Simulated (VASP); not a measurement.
A run of VASP 6.6.1 is set up as follows.

INCAR

```
PREC = Accurate
ENCUT = 520
EDIFF = 1E-6
ISMEAR = 0
SIGMA = 0.1
LREAL = Auto
LASPH = True
NELM = 100
ALGO = Fast
ISIF = 2
LWAVE = False
LCHARG = False
NBANDS = 60
```

The input KPOINTS:

```
Automatic mesh
0
Gamma
  3 3 3
```

POSCAR

```
Mg
1.0
    4.7171472987     -8.1703388052      0.0000000000
   -9.4342946122      0.0000000086      0.0000000000
    0.0000000000      0.0000000000    -10.0855826500
Mg
36
Direct
    0.4444444444      0.5555555556      0.3750000000
    0.4444444444      0.5555555556      0.8750000000
    0.1111111111      0.5555555556      0.3750000000
    0.1111111111      0.5555555556      0.8750000000
    0.7777777778      0.5555555556      0.3750000000
    0.7777777778      0.5555555556      0.8750000000
    0.4444444444      0.2222222222      0.3750000000
    0.4444444444      0.2222222222      0.8750000000
    0.1111111111      0.2222222222      0.3750000000
    0.1111111111      0.2222222222      0.8750000000
    0.7777777778      0.2222222222      0.3750000000
    0.7777777778      0.2222222222      0.8750000000
    0.4444444444      0.8888888889      0.3750000000
    0.4444444444      0.8888888889      0.8750000000
    0.1111111111      0.8888888889      0.3750000000
    0.1111111111      0.8888888889      0.8750000000
    0.7777777778      0.8888888889      0.3750000000
    0.7777777778      0.8888888889      0.8750000000
    0.5555555556      0.4444444444      0.1250000000
    0.5555555556      0.4444444444      0.6250000000
    0.2222222222      0.4444444444      0.1250000000
    0.2222222222      0.4444444444      0.6250000000
    0.8888888889      0.4444444444      0.1250000000
    0.8888888889      0.4444444444      0.6250000000
    0.5555555556      0.1111111111      0.1250000000
    0.5555555556      0.1111111111      0.6250000000
    0.2222222222      0.1111111111      0.1250000000
    0.2222222222      0.1111111111      0.6250000000
    0.8888888889      0.1111111111      0.1250000000
    0.8888888889      0.1111111111      0.6250000000
    0.5555555556      0.7777777778      0.1250000000
    0.5555555556      0.7777777778      0.6250000000
    0.2222222222      0.7777777778      0.1250000000
    0.2222222222      0.7777777778      0.6250000000
    0.8888888889      0.7777777778      0.1250000000
    0.8888888889      0.7777777778      0.6250000000
```

Potentials or basis: VASP PAW LDA potentials, release 64 (Mg).

Launch:

```sh
$ cat potpaw_LDA.64/Mg/POTCAR > POTCAR
$ mpirun -np 1 vasp_std > vasp.out
```

**Question.** Predict the band gap on the k mesh.

**Answer.** Zero (bands 36 and 37 overlap by 0.65 eV).

**Question.** Predict the pressure.

**Answer.** -0.2 GPa.

Run time: the LDA single point behind this (36 atoms in its input) took 4.9 min (wall time) on one MPI rank of Intel Xeon 8481C. The host was shared with other jobs.
